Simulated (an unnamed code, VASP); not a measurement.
## Two plane-wave programs on Ta18N17

```xyz
35
Lattice="7.7675 4.4846 0.0000 -7.7675 4.4846 0.0000 0.0000 0.0000 5.7918" Properties=species:S:1:pos:R:3 pbc="T T T"
Ta   -0.0159   -0.0008   -0.0024
Ta   -2.5580    4.4835   -0.0028
Ta    2.5634    4.4836   -0.0030
Ta   -5.1755    2.9961    1.4468
Ta   -0.0102    3.0120    1.4334
Ta    5.1794    2.9700    1.4466
Ta   -2.5880    1.5130    1.4467
Ta    2.5920    1.4865    1.4469
Ta   -0.0099    5.9548    1.4340
Ta   -0.0225   -0.0009    2.8933
Ta   -2.4753    4.4837    2.8928
Ta    2.5556    4.4835    2.8931
Ta   -5.1757    2.9964    4.3396
Ta   -0.0104    3.0125    4.3521
Ta    5.1794    2.9701    4.3397
Ta   -2.5881    1.5130    4.3397
Ta    2.5920    1.4866    4.3395
Ta   -0.0100    5.9553    4.3526
N    -5.7479    4.4837   -0.0025
N    -0.5250    4.4840   -0.0028
N     4.6081    4.4839   -0.0027
N    -3.6022    2.7320   -0.0026
N     1.5724    2.6994   -0.0029
N    -1.0102    7.2000   -0.0024
N    -1.0103    1.7676   -0.0028
N    -3.6018    6.2352   -0.0025
N     1.5727    6.2678   -0.0024
N    -5.7445    4.4839    2.8933
N     4.6253    4.4839    2.8935
N    -3.5975    2.7781    2.8932
N     1.5521    2.7045    2.8932
N    -1.0186    7.1768    2.8933
N    -1.0184    1.7909    2.8932
N    -3.5972    6.1893    2.8932
N     1.5528    6.2623    2.8933
```

Alike in both runs: task single point; functional PBEsol; k mesh 2 × 2 × 2; occupations methfessel-paxton of order 1, width 0.1 eV; no spin polarisation.

```csv
,VASP,unnamed code
version,VASP 6.6.1,unnamed code
potentials or method,"VASP PAW PBE potentials, release 64 (Ta_pv, N)",plane-wave PAW DFT
plane-wave cutoff (eV),520,420
valence electrons in the cell,283,319
```

The unnamed code gave:

| Item | Value |
| --- | --- |
| rms of the force components (eV/Å) | 0.212 |

Q: Which values does VASP return?

A: rms of the force components (eV/Å): 0.211.

VASP's potentials were made for PBE, not for PBEsol, and the unnamed code warns of the same on its side. VASP's potentials hold 283 valence electrons a cell and the unnamed code's 319, so a difference there can come from the potentials and not from the codes.

The k mesh is coarse, so the values compare programs but aren't converged. Spin-orbit coupling is off throughout.

Run times:

- unnamed code: 16 s of wall time on 8 threads of an Intel Xeon at 2.5 GHz (Skylake/Cascade Lake), started by `dft run input.yaml --threads 8 --pin off --max-ram 19783MiB --backend cpu --events-out ev --progress --plain --runs-dir out`.

Each run was timed once on a host shared with other jobs, which can slow it. A time includes anything else that the run computed. The unnamed code was a development build.
